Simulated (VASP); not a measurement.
Wanted: the native input for a VASP 6.6.1 run.

- Task: single point
- Functional: PBE
- Potentials or basis: VASP PAW PBE potentials, release 64 (Co, W_sv)
- Cutoff: 520 eV
- k mesh: 12 × 12 × 12
- Occupations: gaussian, width 0.15 eV
- Spin: no spin polarisation
- Dipole correction: no
- Further INCAR settings: ALGO = Fast; EDIFF = 1e-06; NBANDS = 34

The structure of CoW3 lies in POSCAR:

```
CoW3
1.0
    4.0941677610      0.0000000000      0.0000000000
    0.0000000000      4.0941677610      0.0000000000
    0.0000000000      0.0000000000      3.8992073914
Co W
1 3
Direct
    0.0000000000      0.0000000000      0.0000000000
    0.0000000000      0.5000000000      0.5000000000
    0.5000000000      0.0000000000      0.5000000000
    0.5000000000      0.5000000000      0.0000000000
```

This cell differs from its parent crystal: strain +0.050 along x and y, +0.000 along z.

These files were run (other wordings do the same):

INCAR

```
SYSTEM = CoW3
PREC = Accurate ; ENCUT = 520
EDIFF = 1E-6 ; ISMEAR = 0
SIGMA = 0.15 ; LREAL = .False.
LASPH = .True. ; NELM = 100
ALGO = Fast ; ISIF = 2
LWAVE = .False. ; LCHARG = .True.
GGA = PE ; LELF = .True.
LVHAR = .True. ; NBANDS = 34
```

KPOINTS

```
Automatic mesh
0
Gamma
  12 12 12
  0 0 0
```

Potentials or basis: VASP PAW PBE potentials, release 64 (Co, W_sv).

Run with:

```console
$ cat potpaw_PBE.64/Co/POTCAR potpaw_PBE.64/W_sv/POTCAR > POTCAR
$ mpirun -np 1 vasp_std > vasp.out
```

Results of the run:

| Property | Result |
| --- | --- |
| Pressure | -21.7 GPa |
| Band gap on the k mesh | zero (an odd number of electrons rules out a gap without spin polarisation) |

Caveat: the cell differs from its parent crystal (strain +0.050 along x and y, +0.000 along z); the cell stands under tension; spin-orbit coupling is left out, which moves the levels of the heavy elements; the run has no spin polarisation.

Run time: 12 min on 1 thread of Intel Xeon 8259CL, with other jobs on the host, peak memory 0.45 GiB.
